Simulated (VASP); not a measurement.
Set up this calculation in VASP 6.6.1, as the native input.

- Task: single point
- Functional: HSE06
- Potentials or basis: VASP PAW PBE potentials, release 64 (Pt)
- Cutoff: 400 eV
- k mesh: 5 × 5 × 5
- Occupations: fermi-dirac, width 0.0256 eV
- Spin: no spin polarisation
- Dipole correction: no
- Grid for exact exchange (PRECFOCK): Normal
- Further INCAR settings: ALGO = Normal; EDIFF = 1e-06; NBANDS = 11
- Share of exact exchange: 0.25
- Screening parameter: 0.2079 1/Å

Crystal: Pt.

```
Pt
1.0
     0.00000    2.06009    2.06009
     2.06009    0.00000    2.06009
     2.06009    2.06009    0.00000
Pt
1
Direct
  0.00000 0.00000 0.00000
```

The input as run:

POSCAR

```
Pt
1.0
    0.0000000000      2.0600920000      2.0600920000
    2.0600920000      0.0000000000      2.0600920000
    2.0600920000      2.0600920000      0.0000000000
Pt
1
Direct
    0.0000000000      0.0000000000      0.0000000000
```

INCAR.step1

```
SYSTEM = Pt
ALGO = Normal
EDIFF = 1E-5
ENCUT = 400
GGA = PE
GGA_COMPAT = .FALSE.
ISIF = 2
ISMEAR = -1
LASPH = .TRUE.
LREAL = .FALSE.
LWAVE = .TRUE.
NBANDS = 11
NELM = 120
PREC = Accurate
SIGMA = 0.0256
```

INCAR.step2

```
SYSTEM = Pt
ALGO = Normal
EDIFF = 1E-6
ENCUT = 400
GGA = PE
GGA_COMPAT = .FALSE.
HFSCREEN = 0.2079
ISIF = 2
ISMEAR = -1
ISTART = 1
LASPH = .TRUE.
LCHARG = .TRUE.
LELF = .TRUE.
LHFCALC = .TRUE.
LREAL = .FALSE.
LVHAR = .TRUE.
LWAVE = .FALSE.
NBANDS = 11
NELM = 120
PREC = Accurate
PRECFOCK = Normal
SIGMA = 0.0256
```

KPOINTS

```
k-points
0
G
  5 5 5
  0 0 0
```

Potentials or basis: VASP PAW PBE potentials, release 64 (Pt).

Run with:

```console
$ cat potpaw_PBE.64/Pt/POTCAR > POTCAR
$ cp INCAR.step1 INCAR
$ mpirun -np 1 vasp_std > vasp.out
$ cp INCAR.step2 INCAR
$ mpirun -np 1 vasp_std > vasp.out
```

Results of the run:

| Property | Result |
| --- | --- |
| Pressure | -21.5 GPa |
| Band gap on the k mesh | zero (bands 5 and 6 overlap by 1.93 eV) |

Caveat: the k points lie up to 0.53 Å⁻¹ apart, too coarse for converged energies and pressures of a metal; the PAW data sets were made with another functional, which shifts forces and pressure a little; spin-orbit coupling is left out, which moves the levels of the heavy elements.

Run time: 3 min on 1 thread of Intel Xeon 8481C, with other jobs on the host, peak memory 0.23 GiB.
